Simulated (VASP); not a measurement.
Write the native input for VASP 6.6.1 that does the following.

| Quantity | Value |
| --- | --- |
| Task | single point |
| Functional | PBE |
| Potentials or basis | VASP PAW PBE potentials, release 64 (Mn_pv, S) |
| Cutoff | 520 eV |
| k mesh | 10 × 10 × 10 |
| Occupations | gaussian, width 0.05 eV |
| Spin | no spin polarisation |
| Dipole correction | no |
| Further INCAR settings | ALGO = Normal; EDIFF = 1e-07; NBANDS = 16 |

The structure of MnS (Browneite) lies in POSCAR:

```
MnS
1.0
    0.0000000000      2.5052354536      2.5052354536
    2.5052354536      0.0000000000      2.5052354536
    2.5052354536      2.5052354536      0.0000000000
Mn S
1 1
Direct
    0.0000000000      0.0000000000      0.0000000000
    0.2500000000      0.2500000000      0.2500000000
```

This cell differs from its parent crystal: volume scaled by 1.020.

These files were run (other wordings do the same):

INCAR

```
SYSTEM = MnS
PREC = Accurate ; ENCUT = 520
EDIFF = 1E-7 ; ISMEAR = 0
SIGMA = 0.05 ; LREAL = .False.
LASPH = .True. ; NELM = 80
ALGO = Normal ; ISIF = 2
LWAVE = .False. ; LCHARG = .True.
GGA = PE ; LELF = .True.
LVHAR = .True. ; NBANDS = 16
```

KPOINTS

```
regular mesh
0
Gamma
  10 10 10
  0 0 0
```

Potentials or basis: VASP PAW PBE potentials, release 64 (Mn_pv, S).

Run with:

```console
$ cat potpaw_PBE.64/Mn_pv/POTCAR potpaw_PBE.64/S/POTCAR > POTCAR
$ mpirun -np 1 vasp_std > vasp.out
```

It gave:

The pressure is -2.3 GPa.

Caveat: the run has no spin polarisation.

It took 79 s on 1 thread of AMD EPYC 7R13, with other jobs on the host, peak memory 0.14 GiB.
